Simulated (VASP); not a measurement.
Wanted: the native input for a VASP 6.6.1 run.

| Property | Result |
| --- | --- |
| Task | single point |
| Functional | PBE |
| Potentials or basis | VASP PAW PBE potentials, release 64 (K_sv, Ta_pv, H) |
| Cutoff | 520 eV |
| k mesh | 4 × 4 × 4 |
| Occupations | gaussian, width 0.1 eV |
| Spin | no spin polarisation |
| Dipole correction | no |
| Further INCAR settings | ALGO = Normal; EDIFF = 1e-06; NBANDS = 28 |

The structure of K2TaH6 lies in POSCAR:

```
K2TaH6
1.0
   -3.1549339300      3.1549339300      3.2437506700
    3.1549339300     -3.1549339300      3.2437506700
    3.1549339300      3.1549339300     -3.2437506700
K Ta H
2 1 6
Direct
    0.7500000000      0.2500000000      0.5000000000
    0.2500000000      0.7500000000      0.5000000000
    0.0000000000      0.0000000000      0.0000000000
    0.7937900100      0.7937900100      0.5875800300
    0.7937900100      0.2062099900      0.0000000000
    0.2062099900      0.2062099900      0.4124199700
    0.2062099900      0.7937900100      0.0000000000
    0.6500600000      0.6500600000      0.0000000000
    0.3499400000      0.3499400000      0.0000000000
```

The cell was generated, and may not be a known phase.

These files were run (other wordings do the same):

INCAR

```
PREC     = Accurate       # precision mode
ENCUT    = 520            # plane-wave cutoff, eV
EDIFF    = 1E-6           # SCF threshold, eV
ISMEAR   = 0              # smearing method
SIGMA    = 0.1            # smearing width, eV
LREAL    = F              # projectors in reciprocal space
LASPH    = T              # aspherical terms in the spheres
NELM     = 100            # most SCF steps
ALGO     = Normal         # electronic algorithm
ISIF     = 2              # what is computed and relaxed
LWAVE    = F              # write WAVECAR
LCHARG   = T              # write CHGCAR
GGA      = PE             # functional
LELF     = T              # ELF
LVHAR    = T            
NBANDS   = 28             # bands
```

KPOINTS

```
regular mesh
0
Gamma
  4 4 4
```

Potentials or basis: VASP PAW PBE potentials, release 64 (K_sv, Ta_pv, H).

The run is started by

```sh
$ cat potpaw_PBE.64/K_sv/POTCAR potpaw_PBE.64/Ta_pv/POTCAR potpaw_PBE.64/H/POTCAR > POTCAR
$ mpirun -np 1 vasp_std > vasp.out
```

Results of the run:

- Pressure: 1.3 GPa
- Largest force: 1.957 eV/Å
- Band gap on the k mesh: zero (an odd number of electrons rules out a gap without spin polarisation)

Caveat: the stress differs along the axes, from -4 to 4 GPa; spin-orbit coupling is left out, which moves the levels of the heavy elements; an odd number of electrons without spin polarisation forces a metal; a magnetic or distorted state may lie lower.

It took 82 s on 1 thread of Intel(R) Xeon(R) 6975P-C (Granite Rapids), with other jobs on the host, peak memory 0.27 GiB.
